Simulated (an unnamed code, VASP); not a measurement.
CsCl: VASP beside the unnamed code

```
Cs Cl
1.0
     4.13683    0.00000    0.00000
     0.00000    4.13683    0.00000
     0.00000    0.00000    4.13683
Cs Cl
1 1
Cartesian
  0.0000 0.0000 0.0000
  2.0684 2.0684 2.0684
```

Alike in both runs: task single point; functional PBE-based screened hybrid with a share of 1.0 of exact exchange and HFSCREEN = 0.2078; k mesh 4 × 4 × 4; no spin polarisation.

|  | VASP | unnamed code |
| --- | --- | --- |
| version | VASP 6.6.1 | unnamed code |
| potentials or method | VASP PAW PBE potentials, release 64 (Cs_sv, Cl) | plane waves |
| plane-wave cutoff (eV) | 400 | 420 |
| occupations | gaussian, width 0.01 eV | fixed |
| valence electrons in the cell | 16 | 16 |

|  | VASP | unnamed code | unnamed code less VASP |
| --- | --- | --- | --- |
| gap on the k mesh at the Fermi level (eV) | 10.65 | 10.66 | +0.014 |
| pressure (GPa) | -0.8 | -0.7 | +0.11 |

VASP's potentials were made for PBE, not for PBE-based screened hybrid. The unnamed code's warnings: stress exchange threshold loose, stress scf threshold loose.

Neither program's run includes spin-orbit coupling.

Time and hardware:

- unnamed code: 8.7 s of wall time on 4 threads of an Arm Neoverse V2, started by `dft run input.yaml --threads 4 --pin off --max-ram 5529MiB --backend cpu --events-out ev --progress --plain --runs-dir out`.

Each run was timed once on a shared host, so it is rough. A time includes anything else that the run computed. The unnamed code was a development build. These times show the scale of the cost.
